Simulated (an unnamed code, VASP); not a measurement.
## PbSe in VASP and in the unnamed code

```
Pb Se
1.0
     3.75342    0.00000    0.00000
     0.00000    3.75342    0.00000
     0.00000    0.00000    3.78215
Pb Se
1 1
Direct
  0.50000 0.50000 0.50000
  0.00000 0.00000 0.00000
```

Alike in both runs: functional r2SCAN; k mesh 6 × 6 × 4; occupations gaussian, width 0.1 eV; no spin polarisation.

The unnamed code relaxed the structure, and its values are those at the end. VASP's run is a single point on that final structure, the one shown.

|  | VASP | unnamed code |
| --- | --- | --- |
| version | VASP 6.6.1 | unnamed code |
| potentials or method | VASP PAW PBE potentials, release 64 (Pb_d, Se) | scalar-relativistic, plane waves, PAW |
| plane-wave cutoff (eV) | 520 | 500 |
| valence electrons in the cell | 20 | 30 |

|  | VASP | unnamed code | unnamed code less VASP |
| --- | --- | --- | --- |
| gap on the k mesh at the Fermi level (eV) | none | none | - |
| pressure (GPa) | 0.3 | 0.2 | -0.02 |

VASP's potentials were made for PBE, not for r2SCAN. A gap of «none» marks a metal or a gap that the smearing closes. VASP's potentials hold 20 valence electrons a cell and the unnamed code's 30, so a difference there can come from the potentials and not from the codes.

The k mesh is coarse, so the values compare programs but aren't converged. Neither program's run includes spin-orbit coupling.

Cost of the runs:

- unnamed code: 45 s of wall time on 1 thread of an Arm Neoverse V1, started by `dft run input.yaml --threads 1 --pin off --max-ram 2560MiB --backend cpu --events-out ev --progress --plain --runs-dir out`.

Each run was timed once on a host shared with other jobs, which can slow it. The unnamed code's time covers its whole relaxation, of 6 steps. The unnamed code was a development build. These times show the scale of the cost.
